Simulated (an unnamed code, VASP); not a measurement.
**One calculation of AlNi, two programs**

```
CELL_PARAMETERS angstrom
1.86115 -1.87506 0.00000
1.86115 1.87506 0.00000
0.00000 0.00000 3.09943
ATOMIC_POSITIONS crystal
Al 0.00000 0.00000 0.00000
Ni 0.50000 0.50000 0.50000
```

Change from the starting cell: strain -0.0400 x Voigt [1, 1, 0, 0, 0, 0], atoms carried along.

Alike in both runs: task single point; functional r2SCAN; k mesh 18 × 18 × 16; occupations gaussian, width 0.15 eV; no spin polarisation.

|  | VASP | unnamed code |
| --- | --- | --- |
| version | VASP 6.6.1 | unnamed code |
| potentials or method | VASP PAW PBE potentials, release 64 (Al, Ni) | scalar-relativistic, plane waves, PAW |
| plane-wave cutoff (eV) | 520 | 500 |
| valence electrons in the cell | 13 | 21 |

|  | VASP | unnamed code | unnamed code less VASP |
| --- | --- | --- | --- |
| gap on the k mesh at the Fermi level (eV) | none | none | - |
| pressure (GPa) | 18.1 | 18.4 | +0.26 |
| traceless stress, the component that is largest in VASP (GPa) | -7.33 | -7.06 | +0.269 |

VASP's potentials were made for PBE, not for r2SCAN. A gap of «none» marks a metal or a gap that the smearing closes. The functional is the same, so the differences come from potentials, cutoffs and numerics. VASP's potentials hold 13 valence electrons a cell and the unnamed code's 21, so a difference there can come from the potentials and not from the codes.

Cost of the runs:

- unnamed code: 67 s of wall time on 1 thread of an Intel Xeon at 2.5 GHz (Skylake/Cascade Lake), started by `dft run input.yaml --threads 1 --pin off --max-ram 2560MiB --backend cpu --events-out ev --progress --plain --runs-dir out`.

Each run was timed once on a host shared with other jobs, which can slow it. A time includes anything else that the run computed. The unnamed code was a development build.
